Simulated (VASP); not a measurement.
Here is a VASP 6.6.1 calculation.

The input POSCAR:

```
SiSb2
1.0
    0.0000000000      3.3060840000      3.3060840000
    3.3060840000      0.0000000000      3.3060840000
    3.3060840000      3.3060840000      0.0000000000
Si Sb
1 2
Direct
    0.0000000000      0.0000000000      0.0000000000
    0.2500000000      0.2500000000      0.2500000000
    0.7500000000      0.7500000000      0.7500000000
```

INCAR.step1

```
SYSTEM = SiSb2
PREC     = Accurate       ! precision mode
ENCUT    = 550            ! plane-wave cutoff, eV
ISMEAR   = -1             ! smearing method
SIGMA    = 0.1            ! smearing width, eV
LREAL    = .False.        ! projectors in reciprocal space
LASPH    = .True.         ! aspherical terms in the spheres
NELM     = 120            ! most SCF steps
NBANDS   = 14             ! bands
GGA      = PE             ! functional
ALGO     = Normal         ! electronic algorithm
EDIFF    = 1E-5           ! SCF threshold, eV
LWAVE    = .True.         ! write WAVECAR
LCHARG   = .False.        ! write CHGCAR
GGA_COMPAT= .False.
```

INCAR.step2

```
SYSTEM = SiSb2
PREC     = Accurate       ! precision mode
ENCUT    = 550            ! plane-wave cutoff, eV
EDIFF    = 1E-6           ! SCF threshold, eV
ISMEAR   = -1             ! smearing method
SIGMA    = 0.1            ! smearing width, eV
LREAL    = .False.        ! projectors in reciprocal space
LASPH    = .True.         ! aspherical terms in the spheres
NELM     = 120            ! most SCF steps
ALGO     = Normal         ! electronic algorithm
ISIF     = 2              ! what is computed and relaxed
LWAVE    = .False.        ! write WAVECAR
LCHARG   = .False.        ! write CHGCAR
METAGGA  = R2SCAN         ! meta-GGA
LMIXTAU  = .True.       
NBANDS   = 14             ! bands
ISTART   = 1            
GGA_COMPAT= .False.
```

The input KPOINTS:

```
regular mesh
0
Gamma
  9 9 9
  0 0 0
```

Potentials or basis: VASP PAW PBE potentials, release 64 (Si, Sb).

Command:

```bash
$ cat potpaw_PBE.64/Si/POTCAR potpaw_PBE.64/Sb/POTCAR > POTCAR
$ cp INCAR.step1 INCAR
$ mpirun -np 1 vasp_std > vasp.out
$ cp INCAR.step2 INCAR
$ mpirun -np 1 vasp_std > vasp.out
```

Question: Estimate the pressure.

Answer: 4.9 GPa.

Question: Predict the band gap on the k mesh.

Answer: Zero (bands 7 and 8 overlap by 4.41 eV).

Caveat: the cell stands under pressure; the PAW data sets were made with another functional, which shifts forces and pressure a little; spin-orbit coupling is left out, which moves the levels of the heavy elements.

Time and hardware: the r2SCAN single point behind this (3 atoms in its input) needed 71 s of wall time on one MPI rank of Intel Xeon 8481C. The host was shared with other jobs, which can slow a run.
